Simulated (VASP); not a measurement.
**Cr: single point with LDA**

Cr, a slab with vacuum:

```xyz
6
Lattice="2.4148 0.0000 0.0000 -0.8049 2.2766 0.0000 0.0000 0.0000 24.8582" Properties=species:S:1:pos:R:3 pbc="T T T"
Cr    0.8049    1.1383    7.5000
Cr    0.0000    0.0000    9.4716
Cr    0.8049    1.1383   11.4433
Cr    0.0000    0.0000   13.4149
Cr    0.8049    1.1383   15.3865
Cr    0.0000    0.0000   17.3582
```

```json
{
  "Program": "VASP 6.6.1",
  "Task": "single point",
  "Functional": "LDA",
  "Potentials or basis": "VASP PAW LDA potentials, release 64 (Cr_pv)",
  "Cutoff": "520 eV",
  "k mesh": "15 × 15 × 1",
  "Occupations": "gaussian, width 0.1 eV",
  "Spin": "no spin polarisation",
  "Dipole correction": "yes",
  "Further INCAR settings": "ALGO = Fast; EDIFF = 1e-06; NBANDS = 45"
}
```

```yaml
Largest_force: 0.522 eV/Å
Band_gap_on_the_k_mesh: zero (bands 36 and 37 overlap by 1.61 eV)
```

Forces on the atoms (eV/Å):
```
Cr   0.000  0.000  0.515
Cr   0.000  0.000 -0.522
Cr   0.000  0.000  0.022
Cr   0.000  0.000 -0.022
Cr   0.000  0.000  0.522
Cr   0.000  0.000 -0.515
```

Levels at points of the mesh, in eV from the Fermi level:
| k point | band 33 | band 34 | band 35 | band 36 | band 37 | band 38 | band 39 | band 40 |
| --- | --- | --- | --- | --- | --- | --- | --- | --- |
| (0.00, 0.00, 0.00) | -1.08 | -1.02 | -0.83 | -0.64 | -0.29 | 0.28 | 0.54 | 0.84 |

It took 13 min on 1 thread of Intel(R) Xeon(R) Platinum 8559C (Emerald Rapids) (shared host), peak memory 0.37 GiB.

Caveat: the run has no spin polarisation. Spin polarisation is off, so any magnetic state and its effect on volume and gap are missing.
